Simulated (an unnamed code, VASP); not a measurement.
# YSn3 in VASP and in the unnamed code

```
CELL_PARAMETERS angstrom
4.69790 0.00000 0.00000
0.00000 4.69790 0.00000
0.00000 0.00000 4.69790
ATOMIC_POSITIONS crystal
Y 0.00000 0.00000 0.00000
Sn 0.00000 0.50000 0.50000
Sn 0.50000 0.00000 0.50000
Sn 0.50000 0.50000 0.00000
```

Alike in both runs: task single point; functional r2SCAN; k mesh 10 × 10 × 10; occupations gaussian, width 0.1 eV; no spin polarisation.

```csv
,VASP,unnamed code
version,VASP 6.6.1,unnamed code
potentials or method,"VASP PAW PBE potentials, release 64 (Y_sv, Sn_d)","scalar-relativistic, plane waves, PAW"
plane-wave cutoff (eV),520,500
valence electrons in the cell,53,53
```

```csv
,VASP,unnamed code,unnamed code less VASP
gap on the k mesh at the Fermi level (eV),none,none,-
pressure (GPa),0.0,0.0,-0.01
```

VASP's potentials were made for PBE, not for r2SCAN. A gap of «none» marks a metal or a gap that the smearing closes.

Time and hardware:

- unnamed code: 88 s of wall time on 1 thread of an Arm Neoverse V1, started by `dft run input.yaml --threads 1 --pin off --max-ram 2560MiB --backend cpu --events-out ev --progress --plain --runs-dir out`.

Each time is that of a single run on a host shared with other jobs, which can slow it. A time includes anything else that the run computed. The unnamed code was a development build. These times show the scale of the cost.
